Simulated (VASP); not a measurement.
LiFeN, 3 atoms in the cell. It takes space group P-6m2 (No. 187, hexagonal). Conventional cell: a = 3.101 Å, b = 3.101 Å, c = 4.145 Å, α = 90.00°, β = 90.00°, γ = 120.00°. Fe (site symmetry -6m2) has 3 N at 1.79 Å within 2.4 Å. N (site symmetry -6m2) has 3 Fe at 1.79 Å and 2 Li at 2.07 Å within 2.4 Å. Within 2.8 Å of Li (site symmetry -6m2) lie 2 N at 2.07 Å and 6 Fe at 2.74 Å. 

```yaml
Program: VASP 6.6.1
Task: single point
Functional: PBE
Potentials_or_basis: VASP PAW PBE potentials, release 64 (Fe, N, Li_sv)
Cutoff: 520 eV
k_mesh: 8 × 8 × 6
Occupations: fermi-dirac, width 0.05 eV
Spin: collinear spin, ferromagnetic start
Starting_moments: "[1.5, 0.0, 0.0] μB"
Fixed_moment: 1.5 μB
Dipole_correction: no
Further_INCAR_settings: ALGO = Normal; EDIFF = 1e-07; NBANDS = 19
```

Potentials or basis: VASP PAW PBE potentials, release 64 (Fe, N, Li_sv).

Launch:

```bash
$ cat potpaw_PBE.64/Fe/POTCAR potpaw_PBE.64/N/POTCAR potpaw_PBE.64/Li_sv/POTCAR > POTCAR
$ mpirun -np 1 vasp_std > vasp.out
```

Hardware: 1 thread of Intel Xeon 8481C, on a shared host.

Question: How long does it take, and how much memory?

Answer: Wall time 44 s on 1 thread of Intel Xeon 8481C (shared host), peak memory 0.19 GiB. Counts: scf iterations 18, k points 40.
